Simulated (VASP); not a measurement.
# In3F (Im-3m) in VASP: relaxation of cell and atoms with PBE

Aim: the relaxation of cell and atoms of In3F with PBE.

Everything below comes from runs of VASP 6.6.1. Logs are shortened: lines on timing, memory, paths and dates and some standing lists are left out, and cuts for length are marked.

### Step 1. The cell of the first run

It takes space group Im-3m (No. 229, cubic). Conventional cell: a = 5.802 Å, b = 5.802 Å, c = 5.802 Å, α = 90.00°, β = 90.00°, γ = 90.00°. In (site symmetry 4/mmm) has 4 In at 2.90 Å and 2 F at 2.90 Å within 3.8 Å. Within 3.8 Å of F (site symmetry m-3m) lie 6 In at 2.90 Å.

### Step 2. Relaxation of cell and atoms, PBE

Contents of INCAR:

```
ALGO = Normal
EDIFF = 1E-7
EDIFFG = -0.01
ENCUT = 600
GGA = PE
GGA_COMPAT = False
IBRION = 2
ISIF = 3
ISMEAR = -1
LASPH = True
LCHARG = False
LREAL = False
LWAVE = False
NELM = 120
NELMIN = 4
NSW = 60
PREC = Accurate
SIGMA = 0.05
```

Contents of KPOINTS:

```
k-points
0
Gamma
  5 5 5
```

Contents of POSCAR:

```
In3F
1.0
   -2.9009600000      2.9009600000      2.9009600000
    2.9009600000     -2.9009600000      2.9009600000
    2.9009600000      2.9009600000     -2.9009600000
In F
3 1
Direct
    0.0000000000      0.5000000000      0.5000000000
    0.5000000000      0.0000000000      0.5000000000
    0.5000000000      0.5000000000      0.0000000000
    0.0000000000      0.0000000000      0.0000000000
```

Potentials or basis: VASP PAW PBE potentials, release 64 (In_d, F).

Run with:

```
cat potpaw_PBE.64/In_d/POTCAR potpaw_PBE.64/F/POTCAR > POTCAR
mpirun -np 1 vasp_std > vasp.out
```

OUTCAR:

```text
EDIFF = 1E-7
   EDIFFG = -0.01
   ENCUT = 600
   GGA = PE
   IBRION = 2
   ISIF = 3
   ISMEAR = -1
   LASPH = True
   LREAL = False
   NELM = 120
   NELMIN = 4
   NSW = 60
   PREC = Accurate

 ion  position               nearest neighbor table
   1  0.000  0.500  0.500-   2 2.90   3 2.90   4 2.90   4 2.90   3 2.90   2 2.90
   2  0.500  0.000  0.500-   1 2.90   3 2.90   4 2.90   3 2.90   4 2.90   1 2.90
   3  0.500  0.500  0.000-   1 2.90   2 2.90   4 2.90   2 2.90   1 2.90   4 2.90
   4  0.000  0.000  0.000-   1 2.90   2 2.90   3 2.90   1 2.90   2 2.90   3 2.90

  LATTYP: Found a body centered cubic cell.
 ALAT       =     5.8019200000

  Lattice vectors:

 A1 = (  -2.9009600000,   2.9009600000,   2.9009600000)
 A2 = (   2.9009600000,  -2.9009600000,   2.9009600000)
 A3 = (   2.9009600000,   2.9009600000,  -2.9009600000)

Analysis of symmetry for initial positions (statically):
=====================================================================
 Subroutine PRICEL returns:
 Original cell was already a primitive cell.

 Routine SETGRP: Setting up the symmetry group for a
 body centered cubic supercell.

 Subroutine GETGRP returns: Found 48 space group operations
 (whereof 48 operations were pure point group operations)
 out of a pool of 48 trial point group operations.

The static configuration has the point symmetry O_h .

Analysis of symmetry for dynamics (positions and initial velocities):
=====================================================================
 Subroutine PRICEL returns:
 Original cell was already a primitive cell.

 Routine SETGRP: Setting up the symmetry group for a
 body centered cubic supercell.

 Subroutine GETGRP returns: Found 48 space group operations
 (whereof 48 operations were pure point group operations)
 out of a pool of 48 trial point group operations.

The dynamic configuration has the point symmetry O_h .

 Subroutine INISYM returns: Found 48 space group operations
 (whereof 48 operations are pure point group operations),
 and found     1 'primitive' translations

----------------------------------------------------------------------------------------

                                     Primitive cell

  volume of cell :      97.6529

  direct lattice vectors                    reciprocal lattice vectors
    -2.900960000  2.900960000  2.900960000     0.000000000  0.172356737  0.172356737
     2.900960000 -2.900960000  2.900960000     0.172356737  0.000000000  0.172356737
     2.900960000  2.900960000 -2.900960000     0.172356737  0.172356737  0.000000000

  length of vectors
     5.024610111  5.024610111  5.024610111     0.243749235  0.243749235  0.243749235

  position of ions in fractional coordinates (direct lattice)
     0.000000000  0.500000000  0.500000000
     0.500000000  0.000000000  0.500000000
     0.500000000  0.500000000  0.000000000
     0.000000000  0.000000000  0.000000000

  ion indices of the primitive-cell ions
   primitive index   ion index
                 1           1
                 2           2
                 3           3
                 4           4

----------------------------------------------------------------------------------------

 KPOINTS: k-points

Automatic generation of k-mesh.
 Grid dimensions read from file:
 generate k-points for:    5    5    5

 Generating k-lattice:

  Cartesian coordinates                     Fractional coordinates (reciprocal lattice)
     0.000000000  0.034471347  0.034471347     0.200000000  0.000000000  0.000000000
     0.034471347  0.000000000  0.034471347     0.000000000  0.200000000  0.000000000
     0.034471347  0.034471347  0.000000000     0.000000000  0.000000000  0.200000000

  Length of vectors
     0.048749847  0.048749847  0.048749847

  Shift w.r.t. Gamma in fractional coordinates (k-lattice)
     0.000000000  0.000000000  0.000000000

 Subroutine IBZKPT returns following result:
 ===========================================

 Found     10 irreducible k-points:

 Following reciprocal coordinates:
            Coordinates               Weight
  0.000000  0.000000  0.000000      1.000000
  0.200000  0.000000  0.000000     12.000000
  0.400000  0.000000  0.000000     12.000000
  0.200000  0.200000  0.000000     24.000000
  0.400000  0.200000  0.000000     24.000000
  0.200000  0.200000  0.200000      8.000000
 -0.200000  0.200000  0.200000      6.000000
 -0.400000  0.400000  0.200000     24.000000
 -0.400000 -0.400000  0.200000      8.000000
 -0.400000  0.400000  0.400000      6.000000
   k-points           NKPTS =     10   k-points in BZ     NKDIM =     10   number of bands    NBANDS=     27
   number of dos      NEDOS =    301   number of ions     NIONS =      4
   total plane-waves  NPLWV =  64000
   dimension x,y,z NGX =    40 NGY =   40 NGZ =   40
   dimension x,y,z NGXF=    80 NGYF=   80 NGZF=   80
   ions per type =               3   1
   NGX,Y,Z   is equivalent  to a cutoff of  13.23, 13.23, 13.23 a.u.
   NGXF,Y,Z  is equivalent  to a cutoff of  26.47, 26.47, 26.47 a.u.
 SYSTEM =  unknown system
   PREC   = accura    normal or accurate (medium, high low for compatibility)
   ISTART =      0    job   : 0-new  1-cont  2-samecut
   ICHARG =      2    charge: 1-file 2-atom 10-const
   ISPIN  =      1    spin polarized calculation?
   LNONCOLLINEAR =      F non collinear calculations
   LSORBIT =      F    spin-orbit coupling
   LASPH  =      T    aspherical Exc in radial PAW
   ENCUT  =  600.0 eV  44.10 Ry    6.64 a.u.  10.04 10.04 10.04*2*pi/ulx,y,z
   NELM   =    120;   NELMIN=  4; NELMDL= -5     # of ELM steps
   EDIFF  = 0.1E-06   stopping-criterion for ELM
   LREAL  =      F    real-space projection
   EDIFFG = -.1E-01   stopping-criterion for IOM
   NSW    =     60    number of steps for IOM
   IBRION =      2    ionic relax: 0-MD 1-quasi-New 2-CG
   NFREE  =      1    steps in history (QN), initial steepest desc. (CG)
   ISIF   =      3    stress and relaxation
   ISYM   =      2    0-nonsym 1-usesym 2-fastsym
   POTIM  = 0.5000    time-step for ionic-motion
   TEBEG  =    0.0;   TEEND  =   0.0 temperature during run
   PSTRESS=    0.0 pullay stress
   NELECT =      46.0000    total number of electrons
   NUPDOWN=      -1.0000    fix difference up-down
   EMIN   =  10.00;   EMAX   =-10.00  energy-range for DOS
   EFERMI =   0.00;   METHOD = LEGACY
   ISMEAR =    -1;   SIGMA  =   0.05  broadening in eV -4-tet -1-fermi 0-gaus
   EFERMI_NEDOS =   21; number of points for ismear=-14 and -15
   IALGO  =     38    algorithm
   IMIX   =      4    mixing-type and parameters
     AMIX     =   0.40;   BMIX     =  1.00
     AMIX_MAG =   1.60;   BMIX_MAG =  1.00
  volume/ion in A,a.u.               =      24.41       164.75
  Fermi-wavevector in a.u.,A,eV,Ry     =   1.273794  2.407121 22.076132  1.622550
  Thomas-Fermi vector in A             =   2.406597
   LORBIT       =      0    0 simple, 1 ext, 2 COOP (PROOUT), +10 PAW based schemes
   GGA     = PE    functional components
   LHFCALC =     F    Hartree Fock is set to
   AEXX    =    0.0000 exact exchange contribution
   IVDW    =     0    specifies the selected vdW correction
   LEPSILON=     F    determine dielectric tensor
   LRPA    =     F    only Hartree local field effects (RPA)
 conjugate gradient relaxation of ions
 non-spin polarized calculation
  energy-cutoff  :      600.00
  volume of cell :       97.65
 maximum number of plane-waves:      3319
   NGX = 21   NGY = 21   NGZ = 21

 number of electron      46.0000001 magnetization

 Free energy of the ion-electron system (eV)
  ---------------------------------------------------
  ext. energy  EPLUGINS =         0.00000000
  ---------------------------------------------------
  free energy    TOTEN  =       -12.07647793 eV

  energy without entropy =      -12.04226092  energy(sigma->0) =      -12.05936943

 E-fermi :   5.6844     XC(G=0):  -9.5683

 val. band max:        5.6647970093   @ k =   0.2000   0.2000   0.0000
 cond. band min:       5.6983550651   @ k =  -0.4000   0.4000   0.2000
 fundamental gap:      0.0335580558
 Fermi energy:         5.6843908345

 k-point     1 :       0.0000    0.0000    0.0000
  band No.  band energies     occupation
      1     -16.6888      2.00000
      2      -9.5707      2.00000
      3      -9.5707      2.00000
      4      -9.3049      2.00000
      5      -9.3049      2.00000
      6      -9.3049      2.00000
[... 19 lines left out ...]
     26       9.3676      0.00000
     27       9.3676      0.00000

 k-point     2 :       0.2000    0.0000    0.0000
  band No.  band energies     occupation
      1     -16.6856      2.00000
      2      -9.5430      2.00000
      3      -9.4794      2.00000
      4      -9.2759      2.00000
      5      -9.2689      2.00000
      6      -9.2492      2.00000
[... 19 lines left out ...]
     26       8.2077      0.00000
     27       8.7023      0.00000

 k-point     3 :       0.4000    0.0000    0.0000
  band No.  band energies     occupation
      1     -16.6805      2.00000
      2      -9.5046      2.00000
      3      -9.2349      2.00000
      4      -9.2155      2.00000
      5      -9.1899      2.00000
      6      -9.1179      2.00000
[... 19 lines left out ...]
     26       8.2240      0.00000
     27       9.4134      0.00000

 k-point     4 :       0.2000    0.2000    0.0000
  band No.  band energies     occupation
      1     -16.6815      2.00000
      2      -9.4777      2.00000
      3      -9.3609      2.00000
      4      -9.2337      2.00000
      5      -9.1807      2.00000
      6      -9.1782      2.00000
[... 19 lines left out ...]
     26       9.1266      0.00000
     27       9.3922      0.00000

 k-point     5 :       0.4000    0.2000    0.0000
  band No.  band energies     occupation
      1     -16.6790      2.00000
      2      -9.4300      2.00000
      3      -9.1938      2.00000
      4      -9.1756      2.00000
      5      -9.1537      2.00000
      6      -9.1481      2.00000
[... 19 lines left out ...]
     26       9.0225      0.00000
     27      10.0985      0.00000

 k-point     6 :       0.2000    0.2000    0.2000
  band No.  band energies     occupation
      1     -16.6774      2.00000
      2      -9.2338      2.00000
      3      -9.2338      2.00000
      4      -9.1189      2.00000
      5      -9.1068      2.00000
      6      -9.0881      2.00000
[... 19 lines left out ...]
     26       9.0932      0.00000
     27       9.6892      0.00000

 k-point     7 :      -0.2000    0.2000    0.2000
  band No.  band energies     occupation
      1     -16.6841      2.00000
      2      -9.5687      2.00000
      3      -9.4222      2.00000
      4      -9.2858      2.00000
      5      -9.2142      2.00000
      6      -9.2142      2.00000
[... 19 lines left out ...]
     26       9.0702      0.00000
     27       9.0702      0.00000

 k-point     8 :      -0.4000    0.4000    0.2000
  band No.  band energies     occupation
      1     -16.6816      2.00000
      2      -9.5414      2.00000
      3      -9.3438      2.00000
      4      -9.2447      2.00000
      5      -9.1865      2.00000
      6      -9.1600      2.00000
[... 19 lines left out ...]
     26       9.0613      0.00000
     27       9.2053      0.00000

 k-point     9 :      -0.4000   -0.4000    0.2000
  band No.  band energies     occupation
      1     -16.6816      2.00000
      2      -9.5360      2.00000
      3      -9.3106      2.00000
      4      -9.3106      2.00000
      5      -9.2132      2.00000
      6      -9.2008      2.00000
[... 19 lines left out ...]
     26       8.5000      0.00000
     27      10.6606      0.00000

 k-point    10 :      -0.4000    0.4000    0.4000
  band No.  band energies     occupation
      1     -16.6832      2.00000
      2      -9.6073      2.00000
      3      -9.3755      2.00000
      4      -9.3228      2.00000
      5      -9.2552      2.00000
      6      -9.2262      2.00000
[... 19 lines left out ...]
     26      10.4752      0.00000
     27      10.4754      0.00000

------------------------ aborting loop because EDIFF is reached ----------------------------------------

  FORCE on cell =-STRESS in cart. coord.  units (eV):
  Direction    XX          YY          ZZ          XY          YZ          ZX
  --------------------------------------------------------------------------------------
  -------------------------------------------------------------------------------------
  Total        0.0170230      0.0170230      0.0170230     -0.0000000     -0.0000000      0.0000000
  in kB        0.2792944      0.2792944      0.2792944     -0.0000000     -0.0000000      0.0000000
  external PRESSURE =       0.2792944 kB  Pullay stress =       0.0000000 kB

 VOLUME and BASIS-vectors are now :
 -----------------------------------------------------------------------------
  energy-cutoff  :      600.00
  volume of cell :       97.65
      direct lattice vectors                 reciprocal lattice vectors
    -2.900960000  2.900960000  2.900960000     0.000000000  0.172356737  0.172356737
     2.900960000 -2.900960000  2.900960000     0.172356737  0.000000000  0.172356737
     2.900960000  2.900960000 -2.900960000     0.172356737  0.172356737  0.000000000

 POSITION                                       TOTAL-FORCE (eV/Angst)
 -----------------------------------------------------------------------------------
      2.90096      0.00000      0.00000        -0.000000     -0.000000     -0.000000
      0.00000      2.90096      0.00000        -0.000000      0.000000      0.000000
      0.00000      0.00000      2.90096         0.000000      0.000000      0.000000
      0.00000      0.00000      0.00000         0.000000     -0.000000      0.000000
 -----------------------------------------------------------------------------------
    total drift:                               -0.000000     -0.000000      0.000000

  FREE ENERGIE OF THE ION-ELECTRON SYSTEM (eV)
  ---------------------------------------------------
  free  energy   TOTEN  =       -12.0764779333 eV

  energy  without entropy=      -12.0422609211  energy(sigma->0) =      -12.05936943

 reached required accuracy - stopping structural energy minimisation
```

Run time: 48 s. Hardware: 1 thread of Intel Xeon 8481C, shared host; peak memory 0.25 GiB.

What came out:

* Free energy: -12.0765 eV
* Pressure after relaxing: 0.0 GPa
* Band gap on the k mesh: zero (bands 23 and 24 overlap by 1.80 eV)

Final structure:
```yaml
crystal:
  lattice:
    - [-2.90096, 2.90096, 2.90096]
    - [2.90096, -2.90096, 2.90096]
    - [2.90096, 2.90096, -2.90096]
  atoms:
    - { symbol: In, position: [0.00000, 0.50000, 0.50000] }
    - { symbol: In, position: [0.50000, 0.00000, 0.50000] }
    - { symbol: In, position: [0.50000, 0.50000, 0.00000] }
    - { symbol: F, position: [0.00000, 0.00000, 0.00000] }
```

Levels at points of the mesh, in eV from the Fermi level:
| k point | band 21 | band 22 | band 23 | band 24 | band 25 | band 26 |
| --- | --- | --- | --- | --- | --- | --- |
| (0.00, 0.00, 0.00) | -0.77 | -0.77 | -0.65 | -0.65 | -0.65 | 3.68 |

Caveat: the relaxation stopped at its first step, so nothing moved; spin-orbit coupling is left out, which moves the levels of the heavy elements.

The gap in the log of VASP goes by the Fermi energy; the results here count the filled bands.